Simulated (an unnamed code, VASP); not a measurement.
## Se in VASP and in the unnamed code

```
Se
1.0
     5.50827    0.00000    0.00000
     0.00000    5.50827    0.00000
     0.00000    0.00000    5.50827
Se
8
Direct
  0.50000 0.50000 0.50000
  0.00000 0.00000 0.00000
  0.25000 0.00000 0.50000
  0.50000 0.25000 0.00000
  0.50000 0.75000 0.00000
  0.75000 0.00000 0.50000
  0.00000 0.50000 0.75000
  0.00000 0.50000 0.25000
```

Alike in both runs: task relaxation of cell and atoms; functional PBE; k mesh 8 × 8 × 8; occupations gaussian, width 0.1 eV; no spin polarisation.

|  | VASP | unnamed code |
| --- | --- | --- |
| version | VASP 6.6.1 | unnamed code |
| potentials or method | VASP PAW PBE potentials, release 64 (Se) | scalar-relativistic, plane waves, PAW |
| plane-wave cutoff (eV) | 600 | 420 |
| valence electrons in the cell | 48 | 128 |

|  | VASP | unnamed code | unnamed code less VASP |
| --- | --- | --- | --- |
| gap on the k mesh at the Fermi level, each at its own relaxed structure (eV) | none | none | - |
| relaxed volume (Å³/atom) | 20.79 | 20.79 | -0.005 |
| relaxed length of the cell vector where the two differ most in proportion (Å) | 5.500 | 5.499 | -0.0004 |

A gap of «none» marks a metal or a gap that the smearing closes. VASP's potentials hold 48 valence electrons a cell and the unnamed code's 128, so a difference there can come from the potentials and not from the codes.

Noted on VASP's run: too few bands were computed for a metal, which touches its energy and stress.
